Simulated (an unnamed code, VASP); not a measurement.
Two plane-wave programs on CuH2

The input INCAR:

```
  ALGO = Normal
  EDIFF = 1E-6
  EDIFFG = -0.005
  ENCUT = 600
  GGA = PE
  IBRION = 2
  ISIF = 3
  ISMEAR = -1
  LASPH = T
  LCHARG = F
  LREAL = F
  LWAVE = F
  NELM = 60
  NSW = 100
  PREC = Accurate
  SIGMA = 0.05
```

Contents of KPOINTS:

```
k-points
0
Gamma
  14 14 8
```

File POSCAR:

```
CuH2
1.0
    2.8878374627      0.0000000000      0.0000000000
   -1.4439187314      2.5009406047      0.0000000000
    0.0000000000      0.0000000000      4.6205399404
Cu H
1 2
Direct
    0.0000000000      0.0000000000      0.0000000000
    0.3333333333      0.6666666667      0.2500000000
    0.6666666667      0.3333333333      0.7500000000
```

Input for the unnamed code:

```yaml
crystal:
  lattice:
    - [2.8878374627, 0.0, 0.0]
    - [-1.4439187314, 2.5009406047, 0.0]
    - [0.0, 0.0, 4.6205399404]
  atoms:
    - { symbol: Cu, position: [0.0, 0.0, 0.0] }
    - { symbol: H, position: [0.3333333333, 0.6666666667, 0.25] }
    - { symbol: H, position: [0.6666666667, 0.3333333333, 0.75] }
kpoints:
  mp_grid: { grid: [14, 14, 8] }
scf:
  occupations: { method: fermi_dirac, width: 0.05 }
hamiltonian:
  xc: pbe
  pseudopotentials: { kind: paw }
output:
  forces: true
  stress: true
relax:
  f_tol: 0.005
  max_steps: 80
  cell: {}
```

Alike in both runs: task relaxation of cell and atoms; functional PBE; k mesh 14 × 14 × 8; occupations fermi-dirac, width 0.05 eV; no spin polarisation.

|  | VASP | unnamed code |
| --- | --- | --- |
| version | VASP 6.6.1 | unnamed code |
| potentials or method | VASP PAW PBE potentials, release 64 (Cu, H) | PAW with the unnamed code's default frozen-core files, scalar-relativistic |
| plane-wave cutoff (eV) | 600 | 420 |
| valence electrons in the cell | 13 | 21 |

```tsv
	VASP	unnamed code	unnamed code less VASP
relaxed volume (Å³/atom)	9.14	9.20	+0.064
relaxed cell length with the largest relative difference (Å)	4.830	4.873	+0.0430
```

VASP's potentials hold 13 valence electrons a cell and the unnamed code's 21, so a difference there can come from the potentials and not from the codes.

Noted on VASP's run: the volume moved by over 15 %.

How long it took:

- unnamed code: 54 s of wall time on 1 thread of an Arm Neoverse V2, started by `dft run input.yaml --threads 1 --pin off --max-ram 3072MiB --backend cpu --events-out ev --progress --plain --runs-dir out`.

Each time is that of a single run on a host shared with other jobs, which can slow it. The unnamed code's time covers its whole relaxation, of 14 steps. The unnamed code was a development build. These times show the scale of the cost.
